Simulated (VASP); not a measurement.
Here is a VASP 6.6.1 calculation.

INCAR

```
SYSTEM = MnS
PREC = Accurate ; ENCUT = 520
EDIFF = 1E-6 ; ISMEAR = 0
SIGMA = 0.05 ; LREAL = .FALSE.
LASPH = .TRUE. ; NELM = 60
ALGO = Normal ; ISIF = 2
LWAVE = .FALSE. ; LCHARG = .FALSE.
GGA = PE ; NBANDS = 16
```

File KPOINTS:

```
regular mesh
0
G
  10 10 10
  0 0 0
```

Contents of POSCAR:

```
MnS
1.0
    0.0000000000      2.4720496165      2.4720496165
    2.4720496165      0.0000000000      2.4720496165
    2.4720496165      2.4720496165      0.0000000000
Mn S
1 1
Direct
    0.0000000000      0.0000000000      0.0000000000
    0.2500000000      0.2500000000      0.2500000000
```

Potentials or basis: VASP PAW PBE potentials, release 64 (Mn_pv, S).

Run with:

```bash
$ cat potpaw_PBE.64/Mn_pv/POTCAR potpaw_PBE.64/S/POTCAR > POTCAR
$ mpirun -np 1 vasp_std > vasp.out
```

Q: Estimate the pressure.

A: 3.1 GPa.

Q: What does it give for the band gap on the k mesh?

A: Zero (an odd number of electrons rules out a gap without spin polarisation).

Caveat: the cell stands under pressure; the run has no spin polarisation; semilocal functionals often make such compounds metallic where correlation or magnetic order opens a gap, which also shifts bond lengths. Spin polarisation is off, so any magnetic state and its effect on volume and gap are missing.

The PBE single point behind this (2 atoms in its input) took 22 s of wall time on one MPI rank of Intel Xeon Platinum 8259CL (Skylake/Cascade Lake). The host was shared with other jobs, which can slow a run.
